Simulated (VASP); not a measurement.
Here is a VASP 6.6.1 calculation.

INCAR

```
PREC = Accurate
ENCUT = 520
EDIFF = 1E-6
ISMEAR = 0
SIGMA = 0.15
LREAL = False
LASPH = True
NELM = 150
ALGO = Normal
ISIF = 2
LWAVE = False
LCHARG = True
ISPIN = 2
MAGMOM = 1
LORBIT = 11
NUPDOWN = 1.0
LMAXMIX = 4
GGA = PE
LELF = True
LVHAR = True
NBANDS = 16
```

File KPOINTS:

```
Automatic mesh
0
Gamma
  20 20 20
```

File POSCAR:

```
Ti
1.0
    0.0000000000      2.0559779607      2.0559779607
    2.0559779607      0.0000000000      2.0559779607
    2.0559779607      2.0559779607      0.0000000000
Ti
1
Direct
    0.0000000000      0.0000000000      0.0000000000
```

Potentials or basis: VASP PAW PBE potentials, release 64 (Ti_sv).

Launch:

```bash
$ cat potpaw_PBE.64/Ti_sv/POTCAR > POTCAR
$ mpirun -np 1 vasp_std > vasp.out
```

(1) Estimate the pressure.

Answers

(1) 2.6 GPa.

Caveat: the total moment is fixed, so each spin has its own Fermi level and the state may be an excited one.

Time and hardware: the PBE single point behind this took 56 s on one MPI rank of Intel Xeon 6975P-C (Granite Rapids). The host was shared with other jobs.
